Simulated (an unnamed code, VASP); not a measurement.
## GaAs: VASP beside the unnamed code

File INCAR:

```
SYSTEM = GaAs
PREC = Accurate
ENCUT = 450
EDIFF = 1E-7
ISMEAR = 0
SIGMA = 0.01
LREAL = .False.
LASPH = .True.
NELM = 120
ALGO = Normal
ISIF = 2
LWAVE = .False.
LCHARG = .False.
GGA = CA
IBRION = 2
NSW = 60
EDIFFG = -0.002
GGA_COMPAT = .False.
NELMIN = 4
```

KPOINTS

```
Automatic mesh
0
Gamma
  10 10 10
  0 0 0
```

POSCAR

```
GaAs
1.0
   -0.0147512849      2.7880239894      2.8136770339
    2.7880239894     -0.0147512849      2.8136770339
    2.7732727044      2.7732727044      0.0000000000
Ga As
1 1
Direct
   -0.0007912999     -0.0007912999      0.0007912999
    0.2507912999      0.2507912999      0.2492087001
```

Input for the unnamed code:

```yaml
crystal:
  lattice:
    - [-0.0147512849, 2.7880239894, 2.8136770339]
    - [2.7880239894, -0.0147512849, 2.8136770339]
    - [2.7732727044, 2.7732727044, 0.0]
  atoms:
    - { symbol: Ga, position: [-0.0007912999, -0.0007912999, 0.0007912999] }
    - { symbol: As, position: [0.2507912999, 0.2507912999, 0.2492087001] }
basis:
  ecutwfc: 420
kpoints:
  mp_grid: { grid: [10, 10, 10] }
hamiltonian:
  xc: lda
scf:
  occupations: { method: gaussian, width: 0.01 }
output:
  forces: true
  stress: true
  eigenvalues: true
  write_density: true
  write_potential: true
  elf: true
  volumetric_format: npy
relax:
  adjacent_minimum: "off"
  f_tol: 0.002
  max_steps: 40
```

Change from the starting cell: strained cell.

Alike in both runs: task relaxation of the atoms; functional LDA; k mesh 10 × 10 × 10; occupations gaussian, width 0.01 eV; no spin polarisation.

|  | VASP | unnamed code |
| --- | --- | --- |
| version | VASP 6.6.1 | unnamed code |
| potentials or method | VASP PAW LDA potentials, release 64 (Ga_d, As), cutoff 450 eV | scalar-relativistic, plane waves, PAW |
| valence electrons in the cell | 18 | 28 |

The unnamed code gave:

```
gap on the k mesh at the Fermi level, each at its own relaxed structure (eV) : 0.46
```

Estimate VASP's values.

gap on the k mesh at the Fermi level, each at its own relaxed structure (eV): 0.51.

LDA's correlation is that of Perdew and Zunger in VASP and of Perdew and Wang (1992) in the unnamed code. VASP's potentials hold 18 valence electrons a cell and the unnamed code's 28, so a difference there can come from the potentials and not from the codes. The unnamed code's warnings: stress scf threshold loose.

Time and hardware:

- unnamed code: 12 s of wall time on 4 threads of an Arm Neoverse N1, started by `dft run input.yaml --threads 4 --pin off --max-ram 8192MiB --backend cpu --events-out ev --progress --plain --runs-dir out`.

Each time is that of a single run on a shared host, so it is rough. The unnamed code's time covers its whole relaxation, of 2 steps. The unnamed code was a development build.
